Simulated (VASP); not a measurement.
A run of VASP 6.6.1 is set up as follows.

The input INCAR:

```
SYSTEM = Si4IrPd
  PREC = Accurate
  ENCUT = 500
  EDIFF = 1E-6
  ISMEAR = 0
  SIGMA = 0.1
  LREAL = .FALSE.
  LASPH = .TRUE.
  NELM = 120
  ALGO = Normal
  ISIF = 2
  LWAVE = .FALSE.
  LCHARG = .TRUE.
  GGA = PE
  LELF = .TRUE.
  LVHAR = .TRUE.
  NBANDS = 26
  GGA_COMPAT = .FALSE.
```

File KPOINTS:

```
Automatic mesh
0
G
  8 8 8
  0 0 0
```

File POSCAR:

```
Si4IrPd
1.0
   -2.8659859645      2.8659859645      2.6915619859
    2.8659859645     -2.8659859645      2.6915619859
    2.8659859645      2.8659859645     -2.6915619859
Si Pd Ir
4 1 1
Direct
    0.8970002872      0.3970002872      0.7940005744
    0.6029997128      0.1029997128      0.2059994256
    0.1029997128      0.8970002872      0.5000000000
    0.3970002872      0.6029997128      0.5000000000
    0.5000000000      0.5000000000      0.0000000000
    0.0000000000      0.0000000000      0.0000000000
```

Potentials or basis: VASP PAW PBE potentials, release 64 (Si, Pd, Ir).

Launch:

```bash
$ cat potpaw_PBE.64/Si/POTCAR potpaw_PBE.64/Pd/POTCAR potpaw_PBE.64/Ir/POTCAR > POTCAR
$ mpirun -np 1 vasp_std > vasp.out
```

Q: Predict the pressure.

A: 0.0 GPa.

Q: Predict the band gap on the k mesh.

A: Zero (an odd number of electrons rules out a gap without spin polarisation).

Q: Predict the largest force.

A: 0.015 eV/Å.

Forces in eV/Å, atoms in the order of the input:
```
Si  -0.011 -0.011  0.000
Si   0.011  0.011  0.000
Si  -0.011  0.011  0.000
Si   0.011 -0.011  0.000
Pd   0.000  0.000  0.000
Ir   0.000  0.000  0.000
```

Caveat: spin-orbit coupling is left out, which moves the levels of the heavy elements; an odd number of electrons without spin polarisation forces a metal; a magnetic or distorted state may lie lower.

The PBE single point behind this (6 atoms in its input) took 1.8 min of wall time on one MPI rank of Intel Xeon 8481C. The host was shared with other jobs.
